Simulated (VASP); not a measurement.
Set up this calculation in VASP 6.6.1, as the native input.

* Task: single point
* Functional: PBE
* Dispersion: D3(BJ)
* Potentials or basis: VASP PAW PBE potentials, release 64 (In_d, Sb)
* Cutoff: 520 eV
* k mesh: 10 × 10 × 10
* Occupations: gaussian, width 0.15 eV
* Spin: no spin polarisation
* Dipole correction: no
* Further INCAR settings: ALGO = Normal; EDIFF = 1e-06; NBANDS = 22

The structure of InSb3 lies in POSCAR:

```
InSb3
1.0
    4.3546479838      0.0000000000      0.0000000000
    0.0000000000      4.3546479838      0.0000000000
    0.0000000000      0.0000000000      5.1119780680
In Sb
1 3
Direct
    0.0000000000      0.0000000000      0.0000000000
    0.5000000000      0.0000000000      0.5000000000
    0.0000000000      0.5000000000      0.5000000000
    0.5000000000      0.5000000000      0.0000000000
```

This cell differs from its parent crystal: strain -0.080 along x and y, +0.080 along z.

These files were run (other wordings do the same):

INCAR

```
PREC     = Accurate       # precision mode
ENCUT    = 520            # plane-wave cutoff, eV
EDIFF    = 1E-6           # SCF threshold, eV
ISMEAR   = 0              # smearing method
SIGMA    = 0.15           # smearing width, eV
LREAL    = False          # projectors in reciprocal space
LASPH    = True           # aspherical terms in the spheres
NELM     = 100            # most SCF steps
ALGO     = Normal         # electronic algorithm
ISIF     = 2              # what is computed and relaxed
LWAVE    = False          # write WAVECAR
LCHARG   = False          # write CHGCAR
GGA      = PE             # functional
IVDW     = 12             # dispersion correction
NBANDS   = 22             # bands
```

KPOINTS

```
regular mesh
0
Gamma
  10 10 10
```

Potentials or basis: VASP PAW PBE potentials, release 64 (In_d, Sb).

Command:

```bash
$ cat potpaw_PBE.64/In_d/POTCAR potpaw_PBE.64/Sb/POTCAR > POTCAR
$ mpirun -np 1 vasp_std > vasp.out
```

It gave:

```yaml
Pressure: 6.6 GPa
Band_gap_on_the_k_mesh: zero (bands 14 and 15 overlap by 4.15 eV)
Dispersion_energy_per_atom: -0.524 eV
```

Caveat: the cell differs from its parent crystal (strain -0.080 along x and y, +0.080 along z); the cell stands under pressure; spin-orbit coupling is left out, which moves the levels of the heavy elements.

Wall time 2.6 min on 1 thread of Intel(R) Xeon(R) 6975P-C (Granite Rapids) (shared host), peak memory 0.38 GiB.
